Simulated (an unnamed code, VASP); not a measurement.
# Two plane-wave programs on SnSe

```xyz
2
Lattice="0.0000 3.4227 3.4227 3.4227 0.0000 3.4227 3.4227 3.4227 0.0000" Properties=species:S:1:pos:R:3 pbc="T T T"
Sn    0.0000    0.0000    0.0000
Se    1.7113    1.7113    1.7113
```

Alike in both runs: task single point; functional PBE; k mesh 6 × 6 × 6; occupations fermi-dirac, width 0.02 eV; no spin polarisation.

```csv
,VASP,unnamed code
version,VASP 6.6.1,unnamed code
potentials or method,"VASP PAW PBE potentials, release 64 (Sn_d, Se)","plane waves, PAW"
plane-wave cutoff (eV),520,420
valence electrons in the cell,20,30
```

|  | VASP | unnamed code | unnamed code less VASP |
| --- | --- | --- | --- |
| pressure (GPa) | -0.8 | -0.8 | 0.00 |

VASP's potentials hold 20 valence electrons a cell and the unnamed code's 30, so a difference there can come from the potentials and not from the codes.

Time and hardware:

- unnamed code: 1.3 s of wall time on 2 threads of an Arm Neoverse V2, started by `dft run input.yaml --threads 2 --pin off --max-ram 2764MiB --backend cpu --events-out ev --progress --plain --runs-dir out`.

Each time is that of a single run on a host shared with other jobs, which can slow it. A time includes anything else that the run computed. The unnamed code was a development build. These times show the scale of the cost.
